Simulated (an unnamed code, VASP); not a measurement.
# One calculation of BaO3, two programs

```
Ba O
1.0
     5.24513    0.00000    0.00000
     0.00000    5.24513    0.00000
     0.00000    0.00000    5.90527
Ba O
1 3
Direct
  0.00000 0.00000 0.50000
  0.50000 0.50000 0.00000
  0.00000 0.00000 0.88681
  0.00000 0.00000 0.11319
```

Alike in both runs: functional PBE; k mesh 6 × 6 × 4; occupations gaussian, width 0.1 eV; collinear spin.

The unnamed code relaxed the structure, and its values are those at the end. VASP's run is a single point on that final structure, the one shown.

```csv
,VASP,unnamed code
version,VASP 6.6.1,unnamed code
potentials or method,"VASP PAW PBE potentials, release 64 (Ba_sv, O)","scalar-relativistic, plane waves, PAW"
plane-wave cutoff (eV),600,420
valence electrons in the cell,28,28
```

The unnamed code gave:

| Property | Result |
| --- | --- |
| gap on the k mesh at the Fermi level (eV) | none |
| pressure (GPa) | 0.3 |
| rms of the force components (eV/Å) | 0.008 |
| net moment per atom (μB) | 0.50 |
| size of the moment on the site where the two differ most (μB) | 1.47 |

Problem. What did VASP give for the same quantities?

Solution. gap on the k mesh at the Fermi level (eV): none; pressure (GPa): 1.0; rms of the force components (eV/Å): 0.106; net moment per atom (μB): 0.50; size of the moment on the site where the two differ most (μB): 1.12.

Site moments also hang on the region over which each program counts them. A gap of «none» marks a metal or a gap that the smearing closes. The functional is the same, so the differences come from potentials, cutoffs and numerics.

Spin-orbit coupling is off throughout.

Time and hardware:

- unnamed code: 256 s of wall time on 1 thread of an Intel Xeon Platinum 8259CL (Skylake/Cascade Lake), started by `dft run input.yaml --threads 1 --pin off --max-ram 2560MiB --backend cpu --events-out ev --progress --plain --runs-dir out`.

Each run was timed once on a shared host, so it is rough. The unnamed code's time covers its whole relaxation, of 27 steps. The unnamed code was a development build. These times show the scale of the cost.
